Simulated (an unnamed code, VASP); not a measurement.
One calculation of Be2Pd, two programs

```xyz
3
Lattice="3.7216 0.0000 0.0000 -1.8608 3.2230 0.0000 0.0000 0.0000 2.6155" Properties=species:S:1:pos:R:3 pbc="T T T"
Be    0.0000    2.1487    1.3078
Be    1.8608    1.0743    1.3078
Pd    0.0000    0.0000    0.0000
```

Alike in both runs: functional PBE; k mesh 6 × 6 × 6; occupations gaussian, width 0.1 eV; no spin polarisation.

The unnamed code relaxed the structure, and its values are those at the end. VASP's run is a single point on that final structure, the one shown.

|  | VASP | unnamed code |
| --- | --- | --- |
| version | VASP 6.6.1 | unnamed code |
| potentials or method | VASP PAW PBE potentials, release 64 (Be, Pd) | scalar-relativistic, plane waves, PAW |
| plane-wave cutoff (eV) | 520 | 420 |
| valence electrons in the cell | 14 | 22 |

```tsv
	VASP	unnamed code	unnamed code less VASP
gap on the k mesh at the Fermi level (eV)	none	none	-
pressure (GPa)	-0.1	0.0	+0.04
```

A gap of «none» marks a metal or a gap that the smearing closes. VASP's potentials hold 14 valence electrons a cell and the unnamed code's 22, so a difference there can come from the potentials and not from the codes.

The k mesh is coarse, so the values compare programs but aren't converged.

Time and hardware:

|  | unnamed code | VASP |
| --- | --- | --- |
| wall time | 7.3 s | not given |
| run on | 1 thread | 1 core |
| processor | Intel Xeon 6975P-C (Granite Rapids) | AMD EPYC 7R43 (Zen 3) |
| launch command | `dft run input.yaml --threads 1 --pin off --max-ram 2560MiB --backend cpu --events-out ev --progress --plain --runs-dir out` | `mpirun -np 1 vasp_std > vasp.out` |

Each run was timed once on a host shared with other jobs, which can slow it. The unnamed code's time covers its whole relaxation, of 12 steps. The unnamed code was a development build. These times show the scale of the cost.
